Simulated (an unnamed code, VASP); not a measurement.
MgO2: VASP beside the unnamed code

File POSCAR:

```
MgO2
1.0
    1.6288324313      0.9404068427      3.5987982411
   -1.6288324313      0.9404068427      3.5987982411
    0.0000000000     -1.8808136853      3.5987982411
Mg O
1 2
Direct
    0.0000000000      0.0000000000      0.0000000000
    0.4287860000      0.4287860000      0.4287860000
    0.5712140000      0.5712140000      0.5712140000
```

The input INCAR.step1:

```
SYSTEM = MgO2
PREC = Accurate
ENCUT = 920
ISMEAR = 0
SIGMA = 0.05
LREAL = .False.
LASPH = .True.
NELM = 120
NBANDS = 18
GGA = PE
ALGO = Normal
EDIFF = 1E-5
LWAVE = .True.
LCHARG = .False.
GGA_COMPAT = .False.
```

The input INCAR.step2:

```
SYSTEM = MgO2
PREC = Accurate
ENCUT = 920
EDIFF = 1E-6
ISMEAR = 0
SIGMA = 0.05
LREAL = .False.
LASPH = .True.
NELM = 120
ALGO = Normal
ISIF = 2
LWAVE = .False.
LCHARG = .True.
METAGGA = R2SCAN
LMIXTAU = .True.
LELF = .True.
LVHAR = .True.
NBANDS = 18
ISTART = 1
GGA_COMPAT = .False.
```

KPOINTS

```
Automatic mesh
0
Gamma
  12 12 12
  0 0 0
```

Input for the unnamed code:

```yaml
crystal:
  lattice:
    - [1.6288324313, 0.9404068427, 3.5987982411]
    - [-1.6288324313, 0.9404068427, 3.5987982411]
    - [0.0, -1.8808136853, 3.5987982411]
  atoms:
    - { symbol: Mg, position: [0.0, 0.0, 0.0] }
    - { symbol: O, position: [0.428786, 0.428786, 0.428786] }
    - { symbol: O, position: [0.571214, 0.571214, 0.571214] }
basis:
  ecutwfc: 500
kpoints:
  mp_grid: { grid: [12, 12, 12] }
hamiltonian:
  xc: r2scan
scf:
  occupations: { method: gaussian, width: 0.05 }
output:
  forces: true
  stress: true
  eigenvalues: true
```

Change from the starting cell: strain +0.015 along x and y, +0.030 along z, atoms carried along.

Alike in both runs: task single point; functional r2SCAN; k mesh 12 × 12 × 12; occupations gaussian, width 0.05 eV; no spin polarisation.

|  | VASP | unnamed code |
| --- | --- | --- |
| version | VASP 6.6.1 | unnamed code |
| potentials or method | VASP PAW PBE potentials, release 64 (Mg_sv, O) | scalar-relativistic, plane waves, PAW |
| plane-wave cutoff (eV) | 920 | 500 |
| valence electrons in the cell | 22 | 22 |

VASP gave:

- gap on the k mesh at the Fermi level (eV): 2.38
- least direct gap on the mesh (eV): 2.38
- pressure (GPa): -11.9
- traceless stress, the component that is largest in VASP (GPa): -6.63
- rms of the force components (eV/Å): 0.270

Problem. Which values does the unnamed code return?

Solution. gap on the k mesh at the Fermi level (eV): 2.39; least direct gap on the mesh (eV): 2.39; pressure (GPa): -12.5; traceless stress, the component that is largest in VASP (GPa): -7.36; rms of the force components (eV/Å): 0.333.

VASP's potentials were made for PBE, not for r2SCAN. Atom by atom the forces differ by 0.063 eV/Å (rms over components).

How long it took:

- unnamed code: 5.3 s of wall time on 1 thread of an Intel Xeon 6975P-C (Granite Rapids), started by `dft run input.yaml --threads 1 --pin off --max-ram 2560MiB --backend cpu --events-out ev --progress --plain --runs-dir out`.

Each run was timed once on a host shared with other jobs, which can slow it. A time includes anything else that the run computed. The unnamed code was a development build. These times show the scale of the cost.
